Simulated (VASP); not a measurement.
# Al2O3 (P-6m2) in VASP: further runs

Al2O3 is run at these levels: PBE+D3(BJ), RPBE+D3(BJ); tasks: single point.

All numbers are computed with VASP 6.6.1; they aren't measurements. Logs are shortened: lines on timing, memory, paths and dates and some standing lists are left out, and cuts for length are marked.

## 1. The cell of the first run

Symmetry: P-6m2, No. 187, hexagonal system. Conventional cell: a = 2.815 Å, b = 2.815 Å, c = 7.164 Å, α = 90.00°, β = 90.00°, γ = 120.00°. Within 2.4 Å of Al (site symmetry 3m) lie 6 O at 1.82 to 2.12 Å. Within 2.4 Å of O (site symmetry 3m) lie 3 Al at 1.82 Å. O (site symmetry -6m2) has 6 Al at 2.12 Å and 12 O at 2.72 to 2.82 Å within 2.9 Å.

## 2. Single point, PBE+D3(BJ)

The input, INCAR:

```
  PREC = Accurate
  ENCUT = 600
  EDIFF = 1E-6
  ISMEAR = 0
  SIGMA = 0.05
  LREAL = F
  LASPH = T
  NELM = 120
  ALGO = Normal
  ISIF = 2
  LWAVE = F
  LCHARG = F
  GGA = PE
  IVDW = 12
  NBANDS = 20
  GGA_COMPAT = F
```

The input, KPOINTS:

```
Automatic mesh
0
Gamma
  9 9 4
```

The input, POSCAR:

```
Al2O3
1.0
    2.8152956653      0.0000000000      0.0000000000
   -1.4076478327      2.4381175653      0.0000000000
    0.0000000000      0.0000000000      7.1641672095
Al O
2 3
Direct
    0.0000000000      0.0000000000      0.1907358529
    0.0000000000      0.0000000000      0.8092641471
    0.3333333333      0.6666666667      0.3046509742
    0.6666666667      0.3333333333      0.0000000000
    0.3333333333      0.6666666667      0.6953490258
```

Potentials or basis: VASP PAW PBE potentials, release 64 (Al, O).

The run is started by

```sh
> cat potpaw_PBE.64/Al/POTCAR potpaw_PBE.64/O/POTCAR > POTCAR
> mpirun -np 1 vasp_std > vasp.out
```

OUTCAR:

```text
PREC = Accurate
   ENCUT = 600
   EDIFF = 1E-6
   ISMEAR = 0
   LREAL = F
   LASPH = T
   NELM = 120
   ISIF = 2
   GGA = PE
   IVDW = 12
 IVDW          = 12

 ion  position               nearest neighbor table
   1  0.000  0.000  0.191-   3 1.82   3 1.82   3 1.82   4 2.12   4 2.12   4 2.12   2 2.73
   2  0.000  0.000  0.809-   5 1.82   5 1.82   5 1.82   4 2.12   4 2.12   4 2.12   1 2.73
   3  0.333  0.667  0.305-   1 1.82   1 1.82   1 1.82
   4  0.667  0.333  0.000-   1 2.12   2 2.12   1 2.12   2 2.12   1 2.12   2 2.12
   5  0.333  0.667  0.695-   2 1.82   2 1.82   2 1.82

  LATTYP: Found a hexagonal cell.
 ALAT       =     2.8152956653
 C/A-ratio  =     2.5447299542

  Lattice vectors:

 A1 = (   2.8152956653,   0.0000000000,   0.0000000000)
 A2 = (  -1.4076478327,   2.4381175653,   0.0000000000)
 A3 = (   0.0000000000,   0.0000000000,   7.1641672095)

Analysis of symmetry for initial positions (statically):
=====================================================================
 Subroutine PRICEL returns:
 Original cell was already a primitive cell.

 Routine SETGRP: Setting up the symmetry group for a
 hexagonal supercell.

 Subroutine GETGRP returns: Found 12 space group operations
 (whereof 12 operations were pure point group operations)
 out of a pool of 24 trial point group operations.

The static configuration has the point symmetry D_3h.

Analysis of symmetry for dynamics (positions and initial velocities):
=====================================================================
 Subroutine PRICEL returns:
 Original cell was already a primitive cell.

 Routine SETGRP: Setting up the symmetry group for a
 hexagonal supercell.

 Subroutine GETGRP returns: Found 12 space group operations
 (whereof 12 operations were pure point group operations)
 out of a pool of 24 trial point group operations.

The dynamic configuration has the point symmetry D_3h.

 Subroutine INISYM returns: Found 12 space group operations
 (whereof 12 operations are pure point group operations),
 and found     1 'primitive' translations

----------------------------------------------------------------------------------------

                                     Primitive cell

  volume of cell :      49.1750

  direct lattice vectors                    reciprocal lattice vectors
     2.815295665  0.000000000  0.000000000     0.355202479  0.205076247  0.000000000
    -1.407647833  2.438117565  0.000000000     0.000000000  0.410152494  0.000000000
     0.000000000  0.000000000  7.164167210     0.000000000  0.000000000  0.139583565

  length of vectors
     2.815295665  2.815295665  7.164167210     0.410152494  0.410152494  0.139583565

  position of ions in fractional coordinates (direct lattice)
     0.000000000  0.000000000  0.190735853
     0.000000000  0.000000000  0.809264147
     0.333333333  0.666666667  0.304650974
     0.666666667  0.333333333  0.000000000
     0.333333333  0.666666667  0.695349026

  ion indices of the primitive-cell ions
   primitive index   ion index
                 1           1
                 2           2
                 3           3
                 4           4
                 5           5

----------------------------------------------------------------------------------------

 KPOINTS: Automatic mesh

Automatic generation of k-mesh.
 Grid dimensions read from file:
 generate k-points for:    9    9    4

 Generating k-lattice:

  Cartesian coordinates                     Fractional coordinates (reciprocal lattice)
     0.039466942  0.022786250  0.000000000     0.111111111  0.000000000  0.000000000
     0.000000000  0.045572499  0.000000000     0.000000000  0.111111111  0.000000000
     0.000000000  0.000000000  0.034895891     0.000000000  0.000000000  0.250000000

  Length of vectors
     0.045572499  0.045572499  0.034895891

  Shift w.r.t. Gamma in fractional coordinates (k-lattice)
     0.000000000  0.000000000  0.000000000

 Subroutine IBZKPT returns following result:
 ===========================================

 Found     36 irreducible k-points:

 Following reciprocal coordinates:
            Coordinates               Weight
  0.000000  0.000000  0.000000      1.000000
  0.111111 -0.000000  0.000000      6.000000
  0.222222 -0.000000  0.000000      6.000000
  0.333333  0.000000  0.000000      6.000000
  0.444444 -0.000000  0.000000      6.000000
  0.111111  0.111111  0.000000      6.000000
[... 16 lines left out ...]
  0.333333  0.222222  0.250000     24.000000
  0.333333  0.333333  0.250000      4.000000
 [... further k-points ...]
   k-points           NKPTS =     36   k-points in BZ     NKDIM =     36   number of bands    NBANDS=     20
   number of dos      NEDOS =    301   number of ions     NIONS =      5
   total plane-waves  NPLWV =  34560
   dimension x,y,z NGX =    24 NGY =   24 NGZ =   60
   dimension x,y,z NGXF=    48 NGYF=   48 NGZF=  120
   ions per type =               2   3
   NGX,Y,Z   is equivalent  to a cutoff of  14.17, 14.17, 13.92 a.u.
   NGXF,Y,Z  is equivalent  to a cutoff of  28.34, 28.34, 27.85 a.u.
 SYSTEM =  unknown system
   PREC   = accura    normal or accurate (medium, high low for compatibility)
   ISTART =      0    job   : 0-new  1-cont  2-samecut
   ICHARG =      2    charge: 1-file 2-atom 10-const
   ISPIN  =      1    spin polarized calculation?
   LNONCOLLINEAR =      F non collinear calculations
   LSORBIT =      F    spin-orbit coupling
   LASPH  =      T    aspherical Exc in radial PAW
   ENCUT  =  600.0 eV  44.10 Ry    6.64 a.u.   5.62  5.62 14.31*2*pi/ulx,y,z
   NELM   =    120;   NELMIN=  2; NELMDL= -5     # of ELM steps
   EDIFF  = 0.1E-05   stopping-criterion for ELM
   LREAL  =      F    real-space projection
   EDIFFG = 0.1E-04   stopping-criterion for IOM
   NSW    =      0    number of steps for IOM
   IBRION =     -1    ionic relax: 0-MD 1-quasi-New 2-CG
   NFREE  =      0    steps in history (QN), initial steepest desc. (CG)
   ISIF   =      2    stress and relaxation
   ISYM   =      2    0-nonsym 1-usesym 2-fastsym
   POTIM  = 0.5000    time-step for ionic-motion
   TEBEG  =    0.0;   TEEND  =   0.0 temperature during run
   PSTRESS=    0.0 pullay stress
   NELECT =      24.0000    total number of electrons
   NUPDOWN=      -1.0000    fix difference up-down
   EMIN   =  10.00;   EMAX   =-10.00  energy-range for DOS
   EFERMI =   0.00;   METHOD = LEGACY
   ISMEAR =     0;   SIGMA  =   0.05  broadening in eV -4-tet -1-fermi 0-gaus
   EFERMI_NEDOS =   21; number of points for ismear=-14 and -15
   IALGO  =     38    algorithm
   IMIX   =      4    mixing-type and parameters
     AMIX     =   0.40;   BMIX     =  1.00
     AMIX_MAG =   1.60;   BMIX_MAG =  1.00
  volume/ion in A,a.u.               =       9.83        66.37
  Fermi-wavevector in a.u.,A,eV,Ry     =   1.288933  2.435731 22.604027  1.661349
  Thomas-Fermi vector in A             =   2.420857
   LORBIT       =      0    0 simple, 1 ext, 2 COOP (PROOUT), +10 PAW based schemes
   GGA     = PE    functional components
   LHFCALC =     F    Hartree Fock is set to
   AEXX    =    0.0000 exact exchange contribution
   IVDW    =    12    specifies the selected vdW correction
   LEPSILON=     F    determine dielectric tensor
   LRPA    =     F    only Hartree local field effects (RPA)
 non-spin polarized calculation
 Gauss-broadening in eV      SIGMA  =   0.05
  energy-cutoff  :      600.00
  volume of cell :       49.17
 maximum number of plane-waves:      1685
 NGX is ok and might be reduce to    24

 number of electron      24.0000008 magnetization

 Free energy of the ion-electron system (eV)
  ---------------------------------------------------
  ext. energy  EPLUGINS =         0.00000000
  ---------------------------------------------------
  free energy    TOTEN  =       -35.98278912 eV

  energy without entropy =      -35.98278912  energy(sigma->0) =      -35.98278912

 E-fermi :   4.7536     XC(G=0): -10.7106

 val. band max:        4.4438128535   @ k =   0.3333   0.3333   0.5000
 cond. band min:       8.5599538802   @ k =   0.0000   0.0000   0.0000
 fundamental gap:      4.1161410267
 Fermi energy:         4.7536403835

 k-point     1 :       0.0000    0.0000    0.0000
  band No.  band energies     occupation
      1     -15.3502      2.00000
      2     -13.2006      2.00000
      3     -12.6933      2.00000
      4      -1.7148      2.00000
      5       1.5653      2.00000
      6       2.2884      2.00000
[... 12 lines left out ...]
     19      19.0064      0.00000
     20      19.9261      0.00000

 k-point     2 :       0.1111   -0.0000    0.0000
  band No.  band energies     occupation
      1     -15.1959      2.00000
      2     -13.0755      2.00000
      3     -12.6125      2.00000
      4      -1.6155      2.00000
      5       1.0438      2.00000
      6       2.1445      2.00000
[... 12 lines left out ...]
     19      19.1128      0.00000
     20      19.3286      0.00000

 k-point     3 :       0.2222   -0.0000    0.0000
  band No.  band energies     occupation
      1     -14.7710      2.00000
      2     -12.7401      2.00000
      3     -12.4074      2.00000
      4      -1.4094      2.00000
      5      -0.3382      2.00000
      6       1.7463      2.00000
[... 12 lines left out ...]
     19      18.7058      0.00000
     20      19.7231      0.00000

 k-point     4 :       0.3333    0.0000    0.0000
  band No.  band energies     occupation
      1     -14.2050      2.00000
      2     -12.3189      2.00000
      3     -12.1846      2.00000
      4      -1.7558      2.00000
      5      -1.3856      2.00000
      6       0.5616      2.00000
[... 12 lines left out ...]
     19      18.8825      0.00000
     20      19.2659      0.00000

 k-point     5 :       0.4444   -0.0000    0.0000
  band No.  band energies     occupation
      1     -13.7590      2.00000
      2     -12.0643      2.00000
      3     -12.0148      2.00000
      4      -2.6298      2.00000
      5      -1.6057      2.00000
      6      -0.1472      2.00000
[... 12 lines left out ...]
     19      18.6416      0.00000
     20      18.6767      0.00000

 k-point     6 :       0.1111    0.1111    0.0000
  band No.  band energies     occupation
      1     -14.9058      2.00000
      2     -12.8449      2.00000
      3     -12.4690      2.00000
      4      -1.4588      2.00000
      5       0.1405      2.00000
      6       1.6190      2.00000
[... 12 lines left out ...]
     19      18.6201      0.00000
     20      19.3548      0.00000

 k-point     7 :       0.2222    0.1111    0.0000
  band No.  band energies     occupation
      1     -14.4058      2.00000
      2     -12.4635      2.00000
      3     -12.2522      2.00000
      4      -1.3201      2.00000
      5      -1.1192      2.00000
      6       0.7547      2.00000
[... 12 lines left out ...]
     19      18.2880      0.00000
     20      18.8306      0.00000
[... 277 lines left out ...]
 k-point    20 :       0.3333    0.1111    0.2500
  band No.  band energies     occupation
      1     -13.8816      2.00000
      2     -12.1656      2.00000
      3     -12.0089      2.00000
      4      -2.1795      2.00000
      5      -1.4503      2.00000
      6       0.1707      2.00000
[... 12 lines left out ...]
     19      17.7750      0.00000
     20      18.9603      0.00000

 k-point    21 :       0.4444    0.1111    0.2500
  band No.  band energies     occupation
      1     -13.6433      2.00000
      2     -12.0313      2.00000
      3     -11.9302      2.00000
      4      -2.6048      2.00000
      5      -1.5798      2.00000
      6      -0.0660      2.00000
[... 12 lines left out ...]
     19      18.0796      0.00000
     20      18.5951      0.00000

 k-point    22 :       0.2222    0.2222    0.2500
  band No.  band energies     occupation
      1     -13.9350      2.00000
      2     -12.1960      2.00000
      3     -12.0142      2.00000
      4      -1.7695      2.00000
      5      -1.3042      2.00000
      6      -0.0520      2.00000
[... 12 lines left out ...]
     19      17.4252      0.00000
     20      18.9244      0.00000

 k-point    23 :       0.3333    0.2222    0.2500
  band No.  band energies     occupation
      1     -13.5879      2.00000
      2     -11.9866      2.00000
      3     -11.8867      2.00000
      4      -2.2064      2.00000
      5      -1.2954      2.00000
      6      -0.4427      2.00000
[... 12 lines left out ...]
     19      17.7260      0.00000
     20      18.9581      0.00000

 k-point    24 :       0.3333    0.3333    0.2500
  band No.  band energies     occupation
      1     -13.4695      2.00000
      2     -11.9262      2.00000
      3     -11.8240      2.00000
      4      -2.0168      2.00000
      5      -1.1073      2.00000
      6      -0.9977      2.00000
[... 12 lines left out ...]
     19      17.6910      0.00000
     20      18.9722      0.00000

 [... further k-points ...]

------------------------ aborting loop because EDIFF is reached ----------------------------------------

 Edisp (eV)   -1.02458

 E8    (eV) :    -0.3874

  FORCE on cell =-STRESS in cart. coord.  units (eV):
  Direction    XX          YY          ZZ          XY          YZ          ZX
  --------------------------------------------------------------------------------------
  -------------------------------------------------------------------------------------
  Total       0.81019     0.81019    -1.89623    -0.00000     0.00000    -0.00000
  in kB      26.39676    26.39676   -61.78139    -0.00000     0.00000    -0.00000
  external pressure =       -3.00 kB  Pullay stress =        0.00 kB

 VOLUME and BASIS-vectors are now :
 -----------------------------------------------------------------------------
  energy-cutoff  :      600.00
  volume of cell :       49.17
      direct lattice vectors                 reciprocal lattice vectors
     2.815295665  0.000000000  0.000000000     0.355202479  0.205076247  0.000000000
    -1.407647833  2.438117565  0.000000000     0.000000000  0.410152494  0.000000000
     0.000000000  0.000000000  7.164167210     0.000000000  0.000000000  0.139583565

 POSITION                                       TOTAL-FORCE (eV/Angst)
 -----------------------------------------------------------------------------------
      0.00000      0.00000      1.36646        -0.000000     -0.000000      2.342184
      0.00000      0.00000      5.79770        -0.000000     -0.000000     -2.342184
     -0.00000      1.62541      2.18257         0.000000      0.000000     -2.123231
      1.40765      0.81271      0.00000        -0.000000     -0.000000      0.000000
     -0.00000      1.62541      4.98160         0.000000     -0.000000      2.123231
 -----------------------------------------------------------------------------------
    total drift:                                0.000000     -0.000000      0.000000

  FREE ENERGIE OF THE ION-ELECTRON SYSTEM (eV)
  ---------------------------------------------------
  free  energy   TOTEN  =       -37.0073666618 eV

  energy  without entropy=      -37.0073666618  energy(sigma->0) =      -37.00736666
```

Wall time 67 s (1 thread of Intel Xeon 8259CL, shared host); peak memory 0.2 GiB.

Results:

```yaml
Free_energy: -37.0074 eV
Pressure: -0.3 GPa
Largest_force: 2.342 eV/Å
Band_gap_on_the_k_mesh: 4.12 eV (least direct gap 4.22 eV)
Dispersion_energy_per_atom: -0.205 eV
```

Forces in eV/Å, atoms in the order of the input:
```
Al   0.000  0.000  2.342
Al   0.000  0.000 -2.342
O    0.000  0.000 -2.123
O    0.000  0.000  0.000
O    0.000  0.000  2.123
```

Caveat: the stress differs along the axes, from -6 to 3 GPa; forces of over 1 eV/Å act on the atoms, so gaps and moduli don't describe the material at rest.

## 3. Single point, PBE+D3(BJ)

This run uses another cell than the first one, of 10.39 Å³/atom.

The input, INCAR:

```
PREC = Accurate
ENCUT = 600
EDIFF = 1E-6
ISMEAR = 0
SIGMA = 0.05
LREAL = False
LASPH = True
NELM = 120
ALGO = Normal
ISIF = 2
LWAVE = False
LCHARG = False
GGA = PE
IVDW = 12
NBANDS = 20
GGA_COMPAT = False
```

The input, KPOINTS:

```
regular mesh
0
Gamma
  9 9 4
```

The input, POSCAR:

```
Al2O3
1.0
    2.8672039189      0.0000000000      0.0000000000
   -1.4336019595      2.4830714316      0.0000000000
    0.0000000000      0.0000000000      7.2962596973
Al O
2 3
Direct
    0.0000000000      0.0000000000      0.1907358529
    0.0000000000      0.0000000000      0.8092641471
    0.3333333333      0.6666666667      0.2909453217
    0.6666666667      0.3333333333      0.0000000000
    0.3333333333      0.6666666667      0.7090546783
```

Potentials or basis: VASP PAW PBE potentials, release 64 (Al, O).

The run is started by

```sh
> cat potpaw_PBE.64/Al/POTCAR potpaw_PBE.64/O/POTCAR > POTCAR
> mpirun -np 1 vasp_std > vasp.out
```

Run time: 65 s. Hardware: 1 thread of Intel Xeon 8259CL, shared host; peak memory 0.2 GiB.

It converged, with:

* Free energy: -37.2779 eV
* Pressure: -3.7 GPa
* Largest force: 0.913 eV/Å
* Band gap on the k mesh: 4.31 eV (least direct gap 4.40 eV)
* Dispersion energy per atom: -0.194 eV

Forces on the atoms (eV/Å):
```
Al   0.000  0.000  0.844
Al   0.000  0.000 -0.844
O    0.000  0.000 -0.913
O    0.000  0.000  0.000
O    0.000  0.000  0.913
```

Stress tensor (GPa, compression positive):
```
-3.29  0.00  0.00
 0.00 -3.29  0.00
 0.00  0.00 -4.51
```

Levels at points of the mesh, in eV from the valence-band top:
| k point | band 8 | band 9 | band 10 | band 11 | band 12 | band 13 | band 14 | band 15 | band 16 | band 17 |
| --- | --- | --- | --- | --- | --- | --- | --- | --- | --- | --- |
| (0.00, 0.00, 0.00) | -1.13 | -1.13 | -0.84 | -0.84 | -0.09 | 4.31 | 7.53 | 8.31 | 12.17 | 13.26 |
| (0.00, 0.00, 0.50) | -1.16 | -1.16 | -0.88 | -0.82 | -0.82 | 4.77 | 7.25 | 8.15 | 12.39 | 13.78 |

Caveat: the cell stands under tension.

## 4. Single point, RPBE+D3(BJ)

This run uses another cell than the first one, of 11.22 Å³/atom.

The input, INCAR:

```
SYSTEM = Al2O3
ALGO = Normal
EDIFF = 1E-6
ENCUT = 600
GGA = RP
GGA_COMPAT = .FALSE.
ISIF = 2
ISMEAR = 0
IVDW = 12
LASPH = .TRUE.
LCHARG = .FALSE.
LREAL = .FALSE.
LWAVE = .FALSE.
NBANDS = 20
NELM = 120
PREC = Accurate
SIGMA = 0.05
```

The input, KPOINTS:

```
k-points
0
G
  9 9 4
  0 0 0
```

The input, POSCAR:

```
Al2O3
1.0
    2.9416895826      0.0000000000      0.0000000000
   -1.4708447913      2.5475779086      0.0000000000
    0.0000000000      0.0000000000      7.4858055969
Al O
2 3
Direct
    0.0000000000      0.0000000000      0.1907358529
    0.0000000000      0.0000000000      0.8092641471
    0.3333333333      0.6666666667      0.3046509742
    0.6666666667      0.3333333333      0.0000000000
    0.3333333333      0.6666666667      0.6953490258
```

The run is started by

```sh
> cat potpaw_PBE.64/Al/POTCAR potpaw_PBE.64/O/POTCAR > POTCAR
> mpirun -np 1 vasp_std > vasp.out
```

It took 60 s on 1 thread of Intel Xeon 8259CL, shared host; peak memory 0.2 GiB.

Results (log left out):

```yaml
Free_energy: -37.8341 eV
Pressure: -25.8 GPa
Largest_force: 3.081 eV/Å
Band_gap_on_the_k_mesh: 3.27 eV (least direct gap 3.30 eV)
Dispersion_energy_per_atom: -0.763 eV
```

Forces in eV/Å, atoms in the order of the input:
```
Al   0.000  0.000  1.866
Al   0.000  0.000 -1.866
O    0.000  0.000 -3.081
O    0.000  0.000  0.000
O    0.000  0.000  3.081
```

Stress tensor (GPa, compression positive):
```
-26.75   0.00   0.00
  0.00 -26.75   0.00
  0.00   0.00 -23.89
```

Levels at points of the mesh, in eV from the valence-band top:
| k point | band 10 | band 11 | band 12 | band 13 | band 14 | band 15 |
| --- | --- | --- | --- | --- | --- | --- |
| (0.00, 0.00, 0.00) | -0.59 | -0.59 | -0.03 | 3.27 | 7.02 | 7.29 |
| (0.00, 0.00, 0.50) | -0.67 | -0.54 | -0.54 | 3.74 | 6.55 | 7.52 |

Caveat: the cell stands under tension; the PAW data sets were made with another functional, which shifts forces and pressure a little.

(Part 1 of 2 ends here.)
